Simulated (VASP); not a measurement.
Input of a VASP 6.6.1 run:

Contents of INCAR:

```
SYSTEM = SnS2
ALGO = Normal
DIPOL = 0.5 0.5 0.500
EDIFF = 1E-6
ENCUT = 400
GGA = PE
GGA_COMPAT = .FALSE.
IDIPOL = 3
ISIF = 2
ISMEAR = 0
IVDW = 12
LASPH = .TRUE.
LCHARG = .FALSE.
LDIPOL = .TRUE.
LREAL = .FALSE.
LWAVE = .FALSE.
NBANDS = 20
NELM = 120
NELMDL = -8
PREC = Accurate
SIGMA = 0.02
```

File KPOINTS:

```
k-points
0
G
  9 9 1
  0 0 0
```

File POSCAR:

```
SnS2
1.0
    3.5180000000      0.0000000000      0.0000000000
   -1.7590000000      3.0466773705      0.0000000000
    0.0000000000      0.0000000000     31.9155374534
S Sn
2 1
Direct
    0.0000000000      0.0000000000      0.4523103193
    0.6666666667      0.3333333333      0.5477183946
    0.3333333333      0.6666666667      0.5000147132
```

Potentials or basis: VASP PAW PBE potentials, release 64 (S, Sn_d).

Launch:

```sh
$ cat potpaw_PBE.64/S/POTCAR potpaw_PBE.64/Sn_d/POTCAR > POTCAR
$ mpirun -np 1 vasp_std > vasp.out
```

**Question.** What does it give for the dispersion energy per atom?

**Answer.** -0.251 eV.

**Question.** Estimate the largest force.

**Answer.** 0.136 eV/Å.

**Question.** Estimate the band gap on the k mesh.

**Answer.** 1.54 eV, indirect (least direct gap 1.93 eV).

Forces on the atoms (eV/Å):
```
S    0.000  0.000 -0.136
S    0.000  0.000  0.136
Sn   0.000  0.000  0.000
```

Caveat: spin-orbit coupling is left out, which moves the levels of the heavy elements.

Timing: the PBE+D3(BJ) single point behind this (3 atoms in its input) took 92 s of wall time on one MPI rank of AMD EPYC 9R45 (Zen 5). The host was shared with other jobs.
